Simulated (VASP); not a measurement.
# Ba (Fm-3m) in VASP: a series of runs

The runs below take Ba through single point, relaxation of cell and atoms, with PBEsol.

All numbers are computed with VASP 6.6.1; they aren't measurements. Logs are shortened: lines on timing, memory, paths and dates and some standing lists are left out, and cuts for length are marked.

### Step 1. The cell of the first run

It takes space group Fm-3m (No. 225, cubic). Conventional cell: a = 6.133 Å, b = 6.133 Å, c = 6.133 Å, α = 90.00°, β = 90.00°, γ = 90.00°. Within 5.7 Å of Ba (site symmetry m-3m) lie 12 Ba at 4.34 Å.

This isn't the form of Ba at room conditions, which is bcc.

### Step 2. Single point, PBEsol

INCAR

```
SYSTEM = Ba
PREC     = Accurate       ! precision mode
ENCUT    = 500            ! plane-wave cutoff, eV
EDIFF    = 1E-6           ! SCF threshold, eV
ISMEAR   = 1              ! smearing method
SIGMA    = 0.05           ! smearing width, eV
LREAL    = .FALSE.        ! projectors in reciprocal space
LASPH    = .TRUE.         ! aspherical terms in the spheres
NELM     = 120            ! most SCF steps
ALGO     = Normal         ! electronic algorithm
ISIF     = 2              ! what is computed and relaxed
LWAVE    = .FALSE.        ! write WAVECAR
LCHARG   = .FALSE.        ! write CHGCAR
GGA      = PS             ! functional
NBANDS   = 11             ! bands
GGA_COMPAT= .FALSE.
```

KPOINTS

```
regular mesh
0
G
  12 12 12
  0 0 0
```

POSCAR

```
Ba
1.0
    0.0000000000      3.0665063070      3.0665063070
    3.0665063070      0.0000000000      3.0665063070
    3.0665063070      3.0665063070      0.0000000000
Ba
1
Direct
    0.0000000000      0.0000000000      0.0000000000
```

Potentials or basis: VASP PAW PBE potentials, release 64 (Ba_sv).

Run with:

```
$ cat potpaw_PBE.64/Ba_sv/POTCAR > POTCAR
$ mpirun -np 1 vasp_std > vasp.out
```

OUTCAR:

```text
SYSTEM = Ba
   PREC = Accurate
   ENCUT = 500
   EDIFF = 1E-6
   ISMEAR = 1
   LREAL = .FALSE.
   LASPH = .TRUE.
   NELM = 120
   ISIF = 2
   GGA = PS

 ion  position               nearest neighbor table
   1  0.000  0.000  0.000-

  LATTYP: Found a face centered cubic cell.
 ALAT       =     6.1330126140

  Lattice vectors:

 A1 = (   0.0000000000,   3.0665063070,   3.0665063070)
 A2 = (   3.0665063070,   0.0000000000,   3.0665063070)
 A3 = (   3.0665063070,   3.0665063070,   0.0000000000)

Analysis of symmetry for initial positions (statically):
=====================================================================
 Subroutine PRICEL returns:
 Original cell was already a primitive cell.

 Routine SETGRP: Setting up the symmetry group for a
 face centered cubic supercell.

 Subroutine GETGRP returns: Found 48 space group operations
 (whereof 48 operations were pure point group operations)
 out of a pool of 48 trial point group operations.

The static configuration has the point symmetry O_h .

Analysis of symmetry for dynamics (positions and initial velocities):
=====================================================================
 Subroutine PRICEL returns:
 Original cell was already a primitive cell.

 Routine SETGRP: Setting up the symmetry group for a
 face centered cubic supercell.

 Subroutine GETGRP returns: Found 48 space group operations
 (whereof 48 operations were pure point group operations)
 out of a pool of 48 trial point group operations.

The dynamic configuration has the point symmetry O_h .

 Subroutine INISYM returns: Found 48 space group operations
 (whereof 48 operations are pure point group operations),
 and found     1 'primitive' translations

----------------------------------------------------------------------------------------

                                     Primitive cell

  volume of cell :      57.6715

  direct lattice vectors                    reciprocal lattice vectors
     0.000000000  3.066506307  3.066506307    -0.163052004  0.163052004  0.163052004
     3.066506307  0.000000000  3.066506307     0.163052004 -0.163052004  0.163052004
     3.066506307  3.066506307  0.000000000     0.163052004  0.163052004 -0.163052004

  length of vectors
     4.336694808  4.336694808  4.336694808     0.282414356  0.282414356  0.282414356

  position of ions in fractional coordinates (direct lattice)
     0.000000000  0.000000000  0.000000000

  ion indices of the primitive-cell ions
   primitive index   ion index
                 1           1

----------------------------------------------------------------------------------------

 KPOINTS: regular mesh

Automatic generation of k-mesh.
 Grid dimensions read from file:
 generate k-points for:   12   12   12

 Generating k-lattice:

  Cartesian coordinates                     Fractional coordinates (reciprocal lattice)
    -0.013587667  0.013587667  0.013587667     0.083333333  0.000000000  0.000000000
     0.013587667 -0.013587667  0.013587667     0.000000000  0.083333333  0.000000000
     0.013587667  0.013587667 -0.013587667     0.000000000  0.000000000  0.083333333

  Length of vectors
     0.023534530  0.023534530  0.023534530

  Shift w.r.t. Gamma in fractional coordinates (k-lattice)
     0.000000000  0.000000000  0.000000000

 Subroutine IBZKPT returns following result:
 ===========================================

 Found     72 irreducible k-points:

 Following reciprocal coordinates:
            Coordinates               Weight
  0.000000  0.000000  0.000000      1.000000
  0.083333  0.000000  0.000000      8.000000
  0.166667  0.000000  0.000000      8.000000
  0.250000  0.000000  0.000000      8.000000
  0.333333  0.000000  0.000000      8.000000
  0.416667  0.000000  0.000000      8.000000
[... 16 lines left out ...]
  0.500000  0.166667  0.000000     24.000000
 -0.416667  0.166667  0.000000     24.000000
 [... further k-points ...]
   k-points           NKPTS =     72   k-points in BZ     NKDIM =     72   number of bands    NBANDS=     11
   number of dos      NEDOS =    301   number of ions     NIONS =      1
   total plane-waves  NPLWV =  32768
   dimension x,y,z NGX =    32 NGY =   32 NGZ =   32
   dimension x,y,z NGXF=    64 NGYF=   64 NGZF=   64
   ions per type =               1
   NGX,Y,Z   is equivalent  to a cutoff of  12.27, 12.27, 12.27 a.u.
   NGXF,Y,Z  is equivalent  to a cutoff of  24.53, 24.53, 24.53 a.u.
 SYSTEM =  Ba
   PREC   = accura    normal or accurate (medium, high low for compatibility)
   ISTART =      0    job   : 0-new  1-cont  2-samecut
   ICHARG =      2    charge: 1-file 2-atom 10-const
   ISPIN  =      1    spin polarized calculation?
   LNONCOLLINEAR =      F non collinear calculations
   LSORBIT =      F    spin-orbit coupling
   LASPH  =      T    aspherical Exc in radial PAW
   ENCUT  =  500.0 eV  36.75 Ry    6.06 a.u.   7.91  7.91  7.91*2*pi/ulx,y,z
   NELM   =    120;   NELMIN=  2; NELMDL= -5     # of ELM steps
   EDIFF  = 0.1E-05   stopping-criterion for ELM
   LREAL  =      F    real-space projection
   EDIFFG = 0.1E-04   stopping-criterion for IOM
   NSW    =      0    number of steps for IOM
   IBRION =     -1    ionic relax: 0-MD 1-quasi-New 2-CG
   NFREE  =      0    steps in history (QN), initial steepest desc. (CG)
   ISIF   =      2    stress and relaxation
   ISYM   =      2    0-nonsym 1-usesym 2-fastsym
   POTIM  = 0.5000    time-step for ionic-motion
   TEBEG  =    0.0;   TEEND  =   0.0 temperature during run
   PSTRESS=    0.0 pullay stress
   NELECT =      10.0000    total number of electrons
   NUPDOWN=      -1.0000    fix difference up-down
   EMIN   =  10.00;   EMAX   =-10.00  energy-range for DOS
   EFERMI =   0.00;   METHOD = LEGACY
   ISMEAR =     1;   SIGMA  =   0.05  broadening in eV -4-tet -1-fermi 0-gaus
   EFERMI_NEDOS =   21; number of points for ismear=-14 and -15
   IALGO  =     38    algorithm
   IMIX   =      4    mixing-type and parameters
     AMIX     =   0.40;   BMIX     =  1.00
     AMIX_MAG =   1.60;   BMIX_MAG =  1.00
  volume/ion in A,a.u.               =      57.67       389.19
  Fermi-wavevector in a.u.,A,eV,Ry     =   0.912895  1.725122 11.338794  0.833378
  Thomas-Fermi vector in A             =   2.037344
   LORBIT       =      0    0 simple, 1 ext, 2 COOP (PROOUT), +10 PAW based schemes
   GGA     = PS    functional components
   LHFCALC =     F    Hartree Fock is set to
   AEXX    =    0.0000 exact exchange contribution
   IVDW    =     0    specifies the selected vdW correction
   LEPSILON=     F    determine dielectric tensor
   LRPA    =     F    only Hartree local field effects (RPA)
 non-spin polarized calculation
 Methfessel and Paxton  Order N= 1 SIGMA  =   0.05
  energy-cutoff  :      500.00
  volume of cell :       57.67
 maximum number of plane-waves:      1484
   NGX = 15   NGY = 15   NGZ = 15

 number of electron      10.0000000 magnetization

 number of electron       9.9999999 magnetization

 Free energy of the ion-electron system (eV)
  ---------------------------------------------------
  ext. energy  EPLUGINS =         0.00000000
  ---------------------------------------------------
  free energy    TOTEN  =        -2.13032173 eV

  energy without entropy =       -2.13021015  energy(sigma->0) =       -2.13028454

 E-fermi :   1.8736     XC(G=0):  -7.7983

 val. band max:        1.8554280818   @ k =   0.4167   0.3333   0.0000
 cond. band min:       1.8740479370   @ k =  -0.2500   0.3333   0.0833
 fundamental gap:      0.0186198552
 Fermi energy:         1.8736177109

 k-point     1 :       0.0000    0.0000    0.0000
  band No.  band energies     occupation
      1     -26.8564      2.00000
      2     -11.7341      2.00000
      3     -11.7341      2.00000
      4     -11.7341      2.00000
      5      -0.9754      2.00000
      6       3.7210      0.00000
      7       3.7210      0.00000
      8       3.7210      0.00000
      9       5.4681      0.00000
     10       5.4681      0.00000
     11       8.0698      0.00000

 k-point     2 :       0.0833    0.0000    0.0000
  band No.  band energies     occupation
      1     -26.8524      2.00000
      2     -11.7792      2.00000
      3     -11.7395      2.00000
      4     -11.7395      2.00000
      5      -0.8377      2.00000
      6       3.5545      0.00000
      7       3.7870      0.00000
      8       3.7870      0.00000
      9       5.3727      0.00000
     10       5.3727      0.00000
     11       8.4005      0.00000

 k-point     3 :       0.1667    0.0000    0.0000
  band No.  band energies     occupation
      1     -26.8416      2.00000
      2     -11.8994      2.00000
      3     -11.7544      2.00000
      4     -11.7544      2.00000
      5      -0.4570      2.00000
      6       3.2055      0.00000
      7       3.9166      0.00000
      8       3.9166      0.00000
      9       5.2393      0.00000
     10       5.2393      0.00000
     11       8.7975      0.00000

 k-point     4 :       0.2500    0.0000    0.0000
  band No.  band energies     occupation
      1     -26.8267      2.00000
      2     -12.0569      2.00000
      3     -11.7746      2.00000
      4     -11.7746      2.00000
      5       0.0628      2.00000
      6       2.9148      0.00000
      7       3.9143      0.00000
      8       3.9143      0.00000
      9       5.3930      0.00000
     10       5.3930      0.00000
     11       8.2916      0.00000
[... 239 lines left out ...]
 k-point    22 :       0.4167    0.1667    0.0000
  band No.  band energies     occupation
      1     -26.7995      2.00000
      2     -12.2276      2.00000
      3     -11.8764      2.00000
      4     -11.8502      2.00000
      5       1.0470      2.00000
      6       2.4913     -0.00000
      7       3.1916      0.00000
      8       4.1898      0.00000
      9       5.9823      0.00000
     10       6.7442      0.00000
     11       8.6939      0.00000

 k-point    23 :       0.5000    0.1667    0.0000
  band No.  band energies     occupation
      1     -26.7917      2.00000
      2     -12.2904      2.00000
      3     -11.9094      2.00000
      4     -11.8499      2.00000
      5       1.2716      2.00000
      6       2.5366     -0.00000
      7       3.2543      0.00000
      8       4.0443      0.00000
      9       6.6971      0.00000
     10       6.8746      0.00000
     11       8.1752      0.00000

 k-point    24 :      -0.4167    0.1667    0.0000
  band No.  band energies     occupation
      1     -26.7907      2.00000
      2     -12.2956      2.00000
      3     -11.9300      2.00000
      4     -11.8370      2.00000
      5       1.3271      2.00000
      6       2.5915     -0.00000
      7       3.2732      0.00000
      8       3.9783      0.00000
      9       6.3961      0.00000
     10       7.1029      0.00000
     11       8.1830      0.00000

 [... further k-points ...]

------------------------ aborting loop because EDIFF is reached ----------------------------------------

  FORCE on cell =-STRESS in cart. coord.  units (eV):
  Direction    XX          YY          ZZ          XY          YZ          ZX
  --------------------------------------------------------------------------------------
  -------------------------------------------------------------------------------------
  Total        0.0766170      0.0766170      0.0766170      0.0000000     -0.0000000      0.0000000
  in kB        2.1285021      2.1285021      2.1285021      0.0000000     -0.0000000      0.0000000
  external PRESSURE =       2.1285021 kB  Pullay stress =       0.0000000 kB

 VOLUME and BASIS-vectors are now :
 -----------------------------------------------------------------------------
  energy-cutoff  :      500.00
  volume of cell :       57.67
      direct lattice vectors                 reciprocal lattice vectors
     0.000000000  3.066506307  3.066506307    -0.163052004  0.163052004  0.163052004
     3.066506307  0.000000000  3.066506307     0.163052004 -0.163052004  0.163052004
     3.066506307  3.066506307  0.000000000     0.163052004  0.163052004 -0.163052004

 POSITION                                       TOTAL-FORCE (eV/Angst)
 -----------------------------------------------------------------------------------
      0.00000      0.00000      0.00000         0.000000     -0.000000     -0.000000
 -----------------------------------------------------------------------------------
    total drift:                               -0.000000     -0.000000     -0.000000

  FREE ENERGIE OF THE ION-ELECTRON SYSTEM (eV)
  ---------------------------------------------------
  free  energy   TOTEN  =        -2.1303217336 eV

  energy  without entropy=       -2.1302101528  energy(sigma->0) =       -2.13028454
```

Wall time 22 s (1 thread of Intel Xeon 8481C, shared host); peak memory 0.19 GiB.

What came out:

| Quantity | Value |
| --- | --- |
| Free energy | -2.1303 eV |
| Pressure | 0.2 GPa |
| Band gap on the k mesh | zero (bands 5 and 6 overlap by 0.43 eV) |

Caveat: the PAW data sets were made with another functional, which shifts forces and pressure a little; spin-orbit coupling is left out, which moves the levels of the heavy elements.

[end of part 1 of 2]
